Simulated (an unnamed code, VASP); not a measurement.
**Two plane-wave programs on CaSe**

File POSCAR:

```
CaSe
1.0
    3.6347849189      0.0000000000      0.0000000000
    0.0000000000      3.6347849189      0.0000000000
    0.0000000000      0.0000000000      3.6347849189
Ca Se
1 1
Direct
    0.0000000000      0.0000000000      0.0000000000
    0.5000000000      0.5000000000      0.5000000000
```

File INCAR.step1:

```
ALGO = Normal
EDIFF = 1E-5
ENCUT = 520
GGA = PE
ISIF = 2
ISMEAR = 1
LASPH = True
LCHARG = False
LREAL = False
LWAVE = True
NBANDS = 15
NELM = 60
PREC = Accurate
SIGMA = 0.5
```

INCAR.step2

```
ALGO = Normal
EDIFF = 1E-6
ENCUT = 520
GGA = PE
HFSCREEN = 0.2079
ISIF = 2
ISMEAR = 1
ISTART = 1
LASPH = True
LCHARG = False
LHFCALC = True
LREAL = False
LWAVE = False
NBANDS = 15
NELM = 60
PREC = Accurate
PRECFOCK = Normal
SIGMA = 0.5
```

The input KPOINTS:

```
k-points
0
Gamma
  4 4 4
```

Input for the unnamed code:

```yaml
crystal:
  lattice:
    - [3.6347849189, 0.0, 0.0]
    - [0.0, 3.6347849189, 0.0]
    - [0.0, 0.0, 3.6347849189]
  atoms:
    - { symbol: Ca, position: [0.0, 0.0, 0.0] }
    - { symbol: Se, position: [0.5, 0.5, 0.5] }
kpoints:
  mp_grid: { grid: [4, 4, 4] }
hamiltonian:
  xc: hse06
scf:
  occupations: { method: methfessel_paxton, width: 0.5 }
  n_extra_bands: 4
output:
  forces: true
  stress: true
  eigenvalues: true
```

Alike in both runs: task single point; functional HSE06; k mesh 4 × 4 × 4; occupations methfessel-paxton of order 1, width 0.5 eV; no spin polarisation.

|  | VASP | unnamed code |
| --- | --- | --- |
| version | VASP 6.6.1 | unnamed code |
| potentials or method | VASP PAW PBE potentials, release 64 (Ca_sv, Se) | plane waves |
| plane-wave cutoff (eV) | 520 | 420 |
| valence electrons in the cell | 16 | 26 |

|  | VASP | unnamed code | unnamed code less VASP |
| --- | --- | --- | --- |
| pressure (GPa) | 0.4 | 0.4 | 0.00 |

With one functional, cell and mesh, what is left measures potentials, basis and numerics. VASP's potentials hold 16 valence electrons a cell and the unnamed code's 26, so a difference there can come from the potentials and not from the codes. The unnamed code's warnings: stress exchange threshold loose, stress scf threshold loose.

The k mesh is coarse, so the values compare programs but aren't converged.

Cost of the runs:

|  | unnamed code | VASP |
| --- | --- | --- |
| wall time | 5.9 s | not given |
| run on | 4 threads | 1 core |
| processor | Arm Neoverse V1 | Intel Xeon Platinum 8559C (Emerald Rapids) |
| launch command | `dft run input.yaml --threads 4 --pin off --max-ram 3686MiB --backend cpu --events-out ev --progress --plain --runs-dir out` | `mpirun -np 1 vasp_std > vasp.out` |

Each run was timed once on a shared host, so it is rough. A time includes anything else that the run computed. The unnamed code was a development build. These times show the scale of the cost.
